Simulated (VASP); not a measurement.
# InSb in VASP: a series of runs, part 2 of 2

VASP 6.6.1.

### 3 Single point, PBE+D3(BJ) (layers slid over each other)

The input, INCAR:

```
PREC     = Accurate       # precision mode
ENCUT    = 400            # plane-wave cutoff, eV
EDIFF    = 1E-6           # SCF threshold, eV
ISMEAR   = 0              # smearing method
SIGMA    = 0.05           # smearing width, eV
LREAL    = F              # projectors in reciprocal space
LASPH    = T              # aspherical terms in the spheres
NELM     = 120            # most SCF steps
ALGO     = Normal         # electronic algorithm
ISIF     = 2              # what is computed and relaxed
LWAVE    = F              # write WAVECAR
LCHARG   = T              # write CHGCAR
LDIPOL   = T            
IDIPOL   = 3            
DIPOL    = 0.5 0.5 0.392
GGA      = PE             # functional
IVDW     = 12             # dispersion correction
LELF     = T              # ELF
LVHAR    = T            
LVACPOTAV= T            
NBANDS   = 26             # bands
GGA_COMPAT= F            
NELMDL   = -8
```

The input, KPOINTS:

```
Automatic mesh
0
Gamma
  6 6 1
```

The input, POSCAR:

```
InSb
1.0
    4.6453223757      0.0000000000      0.0000000000
   -2.3226611879      4.0229671861      0.0000000000
    0.0000000000      0.0000000000     19.0491149520
In Sb
2 2
Direct
    0.3333333333      0.6666666667      0.2768925217
    0.2222222222      1.4444444444      0.5485354558
    0.6666666667      0.3333333333      0.2362314476
    0.5555555556      1.1111111111      0.5078743816
```

Potentials or basis: VASP PAW PBE potentials, release 64 (In_d, Sb).

Started as:

```sh
$ cat potpaw_PBE.64/In_d/POTCAR potpaw_PBE.64/Sb/POTCAR > POTCAR
$ mpirun -np 1 vasp_std > vasp.out
```

Wall time 96 s (1 thread of Intel Xeon 8481C, shared host); peak memory 0.37 GiB.

The run converged. Its results:

| Property | Result |
| --- | --- |
| Free energy | -13.0958 eV |
| Largest force | 0.120 eV/Å |
| Band gap on the k mesh | 0.13 eV |
| Dispersion energy per atom | -0.179 eV |

Forces in eV/Å, atoms in the order of the input:
```
In   0.000  0.005  0.107
In   0.000  0.015  0.001
Sb   0.000  0.025  0.002
Sb   0.000 -0.046 -0.111
```

Levels at points of the mesh, in eV from the valence-band top:
| k point | band 15 | band 16 | band 17 | band 18 | band 19 | band 20 | band 21 | band 22 |
| --- | --- | --- | --- | --- | --- | --- | --- | --- |
| (0.00, 0.00, 0.00) | -0.62 | -0.62 | 0.00 | 0.00 | 0.13 | 0.74 | 2.17 | 3.36 |
| (0.50, 0.00, 0.00) | -1.78 | -1.24 | -1.15 | -0.47 | 0.66 | 1.24 | 1.74 | 2.35 |
| (0.00, 0.50, 0.00) | -1.78 | -1.19 | -1.16 | -0.50 | 0.54 | 1.36 | 1.73 | 2.37 |

Caveat: the cell differs from its parent crystal (layers slid over each other); semilocal functionals underestimate gaps, and a narrow one can read as zero; spin-orbit coupling is left out, which moves the levels of the heavy elements.

### 4 Single point, PBE+D3(BJ) (layers slid over each other)

The input, INCAR:

```
SYSTEM = InSb
  PREC = Accurate
  ENCUT = 400
  EDIFF = 1E-6
  ISMEAR = 0
  SIGMA = 0.05
  LREAL = .False.
  LASPH = .True.
  NELM = 120
  ALGO = Normal
  ISIF = 2
  LWAVE = .False.
  LCHARG = .False.
  LDIPOL = .True.
  IDIPOL = 3
  DIPOL = 0.5 0.5 0.392
  GGA = PE
  IVDW = 12
  NBANDS = 26
  GGA_COMPAT = .False.
  NELMDL = -8
```

The input, KPOINTS:

```
regular mesh
0
Gamma
  6 6 1
  0 0 0
```

The input, POSCAR:

```
InSb
1.0
    4.6453223757      0.0000000000      0.0000000000
   -2.3226611879      4.0229671861      0.0000000000
    0.0000000000      0.0000000000     19.0491149520
In Sb
2 2
Direct
    0.3333333333      0.6666666667      0.2768925217
    0.1111111111      1.2222222222      0.5485354558
    0.6666666667      0.3333333333      0.2362314476
    0.4444444444      0.8888888889      0.5078743816
```

Potentials or basis: VASP PAW PBE potentials, release 64 (In_d, Sb).

Started as:

```sh
$ cat potpaw_PBE.64/In_d/POTCAR potpaw_PBE.64/Sb/POTCAR > POTCAR
$ mpirun -np 1 vasp_std > vasp.out
```

OUTCAR:

```text
SYSTEM = InSb
   PREC = Accurate
   ENCUT = 400
   EDIFF = 1E-6
   ISMEAR = 0
   LREAL = .False.
   LASPH = .True.
   NELM = 120
   ISIF = 2
   GGA = PE
   IVDW = 12
   NELMDL = -8
 IVDW          = 12

 ion  position               nearest neighbor table
   1  0.333  0.667  0.277-   3 2.79   3 2.79   3 2.79
   2  0.111  0.222  0.549-   4 2.79   4 2.79   4 2.79
   3  0.667  0.333  0.236-   1 2.79   1 2.79   1 2.79
   4  0.444  0.889  0.508-   2 2.79   2 2.79   2 2.79

  LATTYP: Found a hexagonal cell.
 ALAT       =     4.6453223757
 C/A-ratio  =     4.1007089307

  Lattice vectors:

 A1 = (   4.6453223757,   0.0000000000,   0.0000000000)
 A2 = (  -2.3226611879,   4.0229671861,   0.0000000000)
 A3 = (   0.0000000000,   0.0000000000,  19.0491149520)

Analysis of symmetry for initial positions (statically):
=====================================================================
 Subroutine PRICEL returns:
 Original cell was already a primitive cell.

 Routine SETGRP: Setting up the symmetry group for a
 hexagonal supercell.

 Subroutine GETGRP returns: Found  2 space group operations
[... 163 lines left out ...]
 fundamental gap:      0.0917850502
 Fermi energy:        -0.8050700540

 k-point     1 :       0.0000    0.0000    0.0000
  band No.  band energies     occupation
      1     -15.7490      2.00000
      2     -15.6852      2.00000
      3     -15.6847      2.00000
      4     -15.6103      2.00000
      5     -15.6088      2.00000
      6     -15.0807      2.00000
[... 366 lines left out ...]
     25       4.4002      0.00000
     26       4.7664      0.00000

------------------------ aborting loop because EDIFF is reached ----------------------------------------

 vacuum level on the upper side and lower side of the slab       (xc-potential included)        -0.703         0.589

 Edisp (eV)   -0.71303

 E8    (eV) :    -0.3501

  FORCE on cell =-STRESS in cart. coord.  units (eV):
  Direction    XX          YY          ZZ          XY          YZ          ZX
  --------------------------------------------------------------------------------------
  -------------------------------------------------------------------------------------
  Total      -0.05721    -0.05762    -0.82463     0.00000    -0.13957     0.00000
  in kB      -0.25749    -0.25932    -3.71135     0.00000    -0.62814     0.00000
  external pressure =       -1.41 kB  Pullay stress =        0.00 kB

 VOLUME and BASIS-vectors are now :
 -----------------------------------------------------------------------------
  energy-cutoff  :      400.00
  volume of cell :      355.99
      direct lattice vectors                 reciprocal lattice vectors
     4.645322376  0.000000000  0.000000000     0.215270313  0.124286373  0.000000000
    -2.322661188  4.022967186  0.000000000     0.000000000  0.248572746  0.000000000
     0.000000000  0.000000000 19.049114952     0.000000000  0.000000000  0.052495877

 POSITION                                       TOTAL-FORCE (eV/Angst)
 -----------------------------------------------------------------------------------
     -0.00000      2.68198      5.27456        -0.000000      0.010485      0.171430
     -0.00000      0.89399     10.44911        -0.000000      0.016595     -0.034765
      2.32266      1.34099      4.50000        -0.000000      0.020731      0.000086
     -0.00000      3.57597      9.67456         0.000000     -0.047810     -0.136750
 -----------------------------------------------------------------------------------
    total drift:                               -0.000000      0.000204     -0.000615

  FREE ENERGIE OF THE ION-ELECTRON SYSTEM (eV)
  ---------------------------------------------------
  free  energy   TOTEN  =       -13.1260898358 eV

  energy  without entropy=      -13.1251498042  energy(sigma->0) =      -13.12561982

 vacuum level on the upper side and lower side of the slab         2.774         4.172
```

Run time: 2.1 min. Hardware: 1 thread of Intel Xeon 8481C, shared host; peak memory 0.37 GiB.

What came out:

```yaml
Free_energy: -13.1261 eV
Largest_force: 0.172 eV/Å
Band_gap_on_the_k_mesh: 0.09 eV
Dispersion_energy_per_atom: -0.178 eV
```

Forces in eV/Å, atoms in the order of the input:
```
In   0.000  0.010  0.171
In   0.000  0.017 -0.035
Sb   0.000  0.021  0.000
Sb   0.000 -0.048 -0.137
```

Caveat: the cell differs from its parent crystal (layers slid over each other); semilocal functionals underestimate gaps, and a narrow one can read as zero; spin-orbit coupling is left out, which moves the levels of the heavy elements.

### 5 The runs side by side

| cell | gap on the mesh (eV) | largest force (eV/Å) |
| --- | --- | --- |
| as given, atomic positions A | 0.09 | 0.17 |
| as given, atomic positions B | 0.13 | 0.12 |
| as given, atomic positions C | 0.09 | 0.17 |

Alike in all rows: task single point; level PBE+D3(BJ); potentials or basis VASP PAW PBE potentials, release 64 (In_d, Sb); no spin polarisation; k mesh 6 × 6 × 1; cutoff (eV) 400; smearing gaussian 0.05 eV.

Caveats: semilocal functionals underestimate gaps, and a narrow one can read as zero; spin-orbit coupling is left out, which moves the levels of the heavy elements.

Absolute energies hang on the potentials; compare differences alone.
